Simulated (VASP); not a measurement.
AlNi, 2 atoms in the cell. The structure is cubic, space group Pm-3m (No. 221). The conventional cell has a = 2.790 Å, b = 2.790 Å, c = 2.790 Å, α = 90.00°, β = 90.00°, γ = 90.00°. Al (site symmetry m-3m) has 8 Ni at 2.42 Å and 6 Al at 2.79 Å within 3.2 Å. Ni (site symmetry m-3m) has 8 Al at 2.42 Å and 6 Ni at 2.79 Å within 3.2 Å. 

```yaml
Program: VASP 6.6.1
Task: single point
Functional: PBEsol
Potentials_or_basis: VASP PAW PBE potentials, release 64 (Al, Ni)
Cutoff: 600 eV
k_mesh: 16 × 16 × 16
Occupations: methfessel-paxton, width 0.15 eV
Spin: no spin polarisation
Dipole_correction: no
Further_INCAR_settings: ALGO = Normal; EDIFF = 1e-06; NBANDS = 14
```

Potentials or basis: VASP PAW PBE potentials, release 64 (Al, Ni).

Command:

```console
$ cat potpaw_PBE.64/Al/POTCAR potpaw_PBE.64/Ni/POTCAR > POTCAR
$ mpirun -np 1 vasp_std > vasp.out
```

Hardware: 1 thread of Intel Xeon 8481C (shared host).

Question: How long does it take, and how much memory?

Answer: Wall time 32 s on 1 thread of Intel Xeon 8481C, on a shared host, peak memory 0.19 GiB. Counts: scf iterations 13, k points 165.
